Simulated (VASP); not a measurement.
# CdMo (P4/mmm) in VASP: a series of runs, part 2 of 2

VASP 6.6.1. The steps go on from the part before.

## 4. Relaxation of cell and atoms, PBE

This run uses another cell than the first one, of 20.19 Å³/atom.

Contents of INCAR:

```
ALGO     = Fast           # electronic algorithm
EDIFF    = 1E-6           # SCF threshold, eV
EDIFFG   = -0.04          # ionic threshold
ENCUT    = 600            # plane-wave cutoff, eV
GGA      = PE             # functional
IBRION   = 2              # ionic algorithm
ISIF     = 3              # what is computed and relaxed
ISMEAR   = 0              # smearing method
LASPH    = True           # aspherical terms in the spheres
LCHARG   = False          # write CHGCAR
LREAL    = False          # projectors in reciprocal space
LWAVE    = False          # write WAVECAR
NELM     = 80             # most SCF steps
NSW      = 90             # ionic steps
PREC     = Accurate       # precision mode
SIGMA    = 0.1            # smearing width, eV
```

Contents of KPOINTS:

```
k-points
0
Gamma
  6 6 4
```

Contents of POSCAR:

```
CdMo
1.0
    3.1349794584      0.0000000000      0.0000000000
    0.0000000000      3.1349794584      0.0000000000
    0.0000000000      0.0000000000      4.1090623616
Cd Mo
1 1
Direct
    0.5000000000      0.5000000000      0.5000000000
    0.0000000000      0.0000000000      0.0000000000
```

Potentials or basis: VASP PAW PBE potentials, release 64 (Cd, Mo_sv).

Started as:

```console
$ cat potpaw_PBE.64/Cd/POTCAR potpaw_PBE.64/Mo_sv/POTCAR > POTCAR
$ mpirun -np 1 vasp_std > vasp.out
```

OUTCAR:

```text
EDIFF = 1E-6
   EDIFFG = -0.04
   ENCUT = 600
   GGA = PE
   IBRION = 2
   ISIF = 3
   ISMEAR = 0
   LASPH = True
   LREAL = False
   NELM = 80
   NSW = 90
   PREC = Accurate

 ion  position               nearest neighbor table
   1  0.500  0.500  0.500-   2 3.02   2 3.02   2 3.02   2 3.02   2 3.02   2 3.02   2 3.02   2 3.02

   2  0.000  0.000  0.000-   1 3.02   1 3.02   1 3.02   1 3.02   1 3.02   1 3.02   1 3.02   1 3.02

  LATTYP: Found a simple tetragonal cell.
 ALAT       =     3.1349794584
 C/A-ratio  =     1.3107142857

  Lattice vectors:

 A1 = (   3.1349794584,   0.0000000000,   0.0000000000)
 A2 = (   0.0000000000,   3.1349794584,   0.0000000000)
 A3 = (   0.0000000000,   0.0000000000,   4.1090623616)

Analysis of symmetry for initial positions (statically):
=====================================================================
 Subroutine PRICEL returns:
 Original cell was already a primitive cell.

 Routine SETGRP: Setting up the symmetry group for a
 simple tetragonal supercell.

 Subroutine GETGRP returns: Found 16 space group operations
 (whereof 16 operations were pure point group operations)
 out of a pool of 16 trial point group operations.

The static configuration has the point symmetry D_4h.

[... 266 lines left out ...]

  energy  without entropy=      -10.3440791752  energy(sigma->0) =      -10.34840177

[... ionic steps 4 to 8 ...]

--------------------------------------- Ionic step        9  -------------------------------------------

 number of electron      26.0000007 magnetization

------------------------ aborting loop because EDIFF is reached ----------------------------------------
[... 67 lines left out ...]
--------------------------------------- Ionic step       11  -------------------------------------------

 number of electron      26.0000003 magnetization

 Free energy of the ion-electron system (eV)
  ---------------------------------------------------
  ext. energy  EPLUGINS =         0.00000000
  ---------------------------------------------------
  free energy    TOTEN  =       -10.74497357 eV

  energy without entropy =      -10.73782895  energy(sigma->0) =      -10.74140126

 E-fermi :   7.5543     XC(G=0): -12.3776

 val. band max:        7.5539370605   @ k =   0.1667   0.1667   0.5000
 cond. band min:       7.6079170063   @ k =   0.5000   0.1667   0.0000
 fundamental gap:      0.0539799459
 Fermi energy:         7.5542844692

 k-point     1 :       0.0000    0.0000    0.0000
  band No.  band energies     occupation
      1     -53.8103      2.00000
      2     -27.8940      2.00000
      3     -27.3974      2.00000
      4     -27.3974      2.00000
      5      -2.8952      2.00000
      6      -2.4734      2.00000
[... 457 lines left out ...]
      4     -27.3175      2.00000
      5      -2.4417      2.00000
      6      -2.3134      2.00000
[... 9 lines left out ...]
     16       9.2132      0.00000
     17      10.7951      0.00000

 [... further k-points ...]

------------------------ aborting loop because EDIFF is reached ----------------------------------------

  FORCE on cell =-STRESS in cart. coord.  units (eV):
  Direction    XX          YY          ZZ          XY          YZ          ZX
  --------------------------------------------------------------------------------------
  -------------------------------------------------------------------------------------
  Total       -0.0404249     -0.0404249     -0.0226677      0.0000000      0.0000000     -0.0000000
  in kB       -1.8200113     -1.8200113     -1.0205445      0.0000000      0.0000000     -0.0000000
  external PRESSURE =      -1.5535224 kB  Pullay stress =       0.0000000 kB
[... 17 lines left out ...]
  FREE ENERGIE OF THE ION-ELECTRON SYSTEM (eV)
  ---------------------------------------------------
  free  energy   TOTEN  =       -10.7449735688 eV

  energy  without entropy=      -10.7378289479  energy(sigma->0) =      -10.74140126

 reached required accuracy - stopping structural energy minimisation
```

OSZICAR:

```text
N       E                     dE             d eps       ncg     rms          rms(c)
DAV:   1     0.226432099700E+03    0.22643E+03   -0.15755E+04  1020   0.172E+03
DAV:   2    -0.529472925444E+01   -0.23173E+03   -0.22844E+03  1162   0.446E+02
DAV:   3    -0.106775669657E+02   -0.53828E+01   -0.53426E+01  1244   0.711E+01
[... 122 lines left out ...]
RMM:   4    -0.107449985559E+02    0.62750E-03   -0.20875E-03  1030   0.455E-01    0.718E-02
RMM:   5    -0.107449787295E+02    0.19826E-04   -0.44985E-04  1030   0.203E-01    0.359E-02
RMM:   6    -0.107449728081E+02    0.59214E-05   -0.73768E-05  1023   0.987E-02    0.107E-02
RMM:   7    -0.107449735514E+02   -0.74329E-06   -0.14616E-05   973   0.404E-02    0.372E-03
RMM:   8    -0.107449735688E+02   -0.17434E-07   -0.24450E-06   637   0.164E-02
  11 F= -.10744974E+02 E0= -.10741401E+02  d E =-.251803E-01
```

Wall time 4.3 min (1 thread of Oxide Virtual Turin-like, shared host); peak memory 0.17 GiB.

What came out:

| Quantity | Value |
| --- | --- |
| Free energy | -10.7450 eV |
| Relaxed volume | 17.79 Å³/atom |
| Relaxed cell | a = 2.747 Å, b = 2.747 Å, c = 4.716 Å, α = 90.00°, β = 90.00°, γ = 90.00° |
| Space group after relaxing (to 0.1 Å) | P4/mmm (No. 123) |
| Energy gained by relaxing | 357.5 meV/atom |
| Ionic steps | 11 |
| Pressure after relaxing | -0.2 GPa |
| Band gap on the k mesh | zero (bands 13 and 14 overlap by 0.59 eV) |

Step by step:
| step | energy change (eV) | largest force (eV/Å) | pressure (GPa) | volume (Å³) |
| --- | --- | --- | --- | --- |
| 1 | 0.0000 | 0.0000 | -13.54 | 40.38 |
| 2 | -0.1037 | 0.0000 | 26.46 | 31.15 |
| 3 | -0.3228 | 0.0000 | 3.20 | 34.81 |
| 4 | -0.5508 | 0.0000 | 6.45 | 34.00 |
| 5 | -0.3452 | 0.0000 | 24.89 | 31.81 |
| 6 | -0.6188 | 0.0000 | 9.81 | 33.44 |
| 7 | -0.6150 | 0.0000 | 13.26 | 32.96 |
| 8 | -0.6874 | 0.0000 | 2.72 | 35.16 |
| 9 | -0.6899 | 0.0000 | 4.19 | 34.79 |
| 10 | -0.7124 | 0.0000 | 1.24 | 35.31 |
| 11 | -0.7151 | 0.0000 | -0.16 | 35.59 |

Final structure:
```
CELL_PARAMETERS angstrom
2.74709 0.00000 0.00000
0.00000 2.74709 0.00000
0.00000 0.00000 4.71564
ATOMIC_POSITIONS crystal
Cd 0.50000 0.50000 0.50000
Mo 0.00000 0.00000 0.00000
```

Levels at points of the mesh, in eV from the Fermi level:
| k point | band 10 | band 11 | band 12 | band 13 | band 14 | band 15 | band 16 | band 17 |
| --- | --- | --- | --- | --- | --- | --- | --- | --- |
| (0.00, 0.00, 0.00) | -8.29 | -3.44 | -3.43 | -1.20 | 1.33 | 1.33 | 2.75 | 4.92 |
| (0.50, 0.00, 0.00) | -4.20 | -3.61 | -2.60 | -2.25 | 0.28 | 1.59 | 4.11 | 5.80 |
| (0.50, 0.50, 0.00) | -4.04 | -1.31 | -1.31 | 0.43 | 1.42 | 1.42 | 4.50 | 6.70 |
| (0.00, 0.00, 0.50) | -7.18 | -5.86 | -3.50 | -2.23 | 1.02 | 1.02 | 2.74 | 9.65 |
| (0.50, 0.00, 0.50) | -4.13 | -2.80 | -2.15 | -0.35 | 0.31 | 0.39 | 1.66 | 3.24 |
| (0.50, 0.50, 0.50) | -4.49 | -2.79 | -2.79 | 0.41 | 4.44 | 5.09 | 5.09 | 6.64 |

Caveat: the k points lie up to 0.38 Å⁻¹ apart in the final cell, too coarse for converged energies and pressures of a metal.

## 5. Single point, PBE

Contents of INCAR:

```
SYSTEM = CdMo
  PREC = Accurate
  ENCUT = 520
  EDIFF = 1E-7
  ISMEAR = 0
  SIGMA = 0.1
  LREAL = .False.
  LASPH = .True.
  NELM = 80
  ALGO = Fast
  ISIF = 2
  LWAVE = .False.
  LCHARG = .False.
  GGA = PE
  NBANDS = 20
```

Contents of KPOINTS:

```
regular mesh
0
Gamma
  20 20 12
  0 0 0
```

Contents of POSCAR:

```
CdMo
1.0
    2.7609402714      0.0000000000      0.0000000000
    0.0000000000      2.7609402714      0.0000000000
    0.0000000000      0.0000000000      4.6341579913
Cd Mo
1 1
Direct
    0.5000000000      0.5000000000      0.5000000000
    0.0000000000      0.0000000000      0.0000000000
```

Started as:

```console
$ cat potpaw_PBE.64/Cd/POTCAR potpaw_PBE.64/Mo_sv/POTCAR > POTCAR
$ mpirun -np 1 vasp_std > vasp.out
```

It took 8.9 min on 1 thread of Oxide Virtual Turin-like, shared host; peak memory 0.38 GiB.

The run converged. Its results:

```yaml
Free_energy: -10.7044 eV
Pressure: 0.8 GPa
Band_gap_on_the_k_mesh: zero (bands 13 and 14 overlap by 1.07 eV)
```

Levels at points of the mesh, in eV from the Fermi level:
```csv
k point,band 10,band 11,band 12,band 13,band 14,band 15,band 16,band 17
"(0.00, 0.00, 0.00)",-8.21,-3.19,-3.17,-0.89,1.46,1.46,2.88,5.45
"(0.50, 0.00, 0.00)",-4.15,-3.43,-2.40,-2.23,0.44,1.69,4.36,6.14
"(0.50, 0.50, 0.00)",-3.81,-1.09,-1.09,0.52,1.43,1.43,4.60,6.82
"(0.00, 0.00, 0.50)",-7.03,-5.70,-3.26,-1.97,1.10,1.10,2.87,10.22
"(0.50, 0.00, 0.50)",-4.06,-2.57,-2.05,-0.24,0.50,0.57,1.77,3.57
"(0.50, 0.50, 0.50)",-4.28,-2.71,-2.71,0.55,4.44,4.60,5.36,5.36
```

## 6. The runs side by side

```tsv
task	cell	k mesh	cutoff (eV)	gap on the mesh (eV)	pressure (GPa)
single point	a = 2.742, b = 2.742, c = 4.707 Å, 2 atoms	6 × 6 × 4	520	none	0.8
single point	a = 3.135, b = 3.135, c = 4.109 Å, 2 atoms	6 × 6 × 4	520	none	-13.5
relaxation of cell and atoms	relaxed from a = 3.135, b = 3.135, c = 4.109 Å, 2 atoms	6 × 6 × 4	600	none	-0.2
single point	a = 2.761, b = 2.761, c = 4.634 Å, 2 atoms	20 × 20 × 12	520	none	0.8
```

Alike in all rows: level PBE; potentials or basis VASP PAW PBE potentials, release 64 (Cd, Mo_sv); no spin polarisation; smearing gaussian 0.1 eV.

Caveats: some runs use coarse meshes.

Absolute energies hang on the potentials; compare differences alone.

The gap in the log of VASP goes by the Fermi energy; the results here count the filled bands.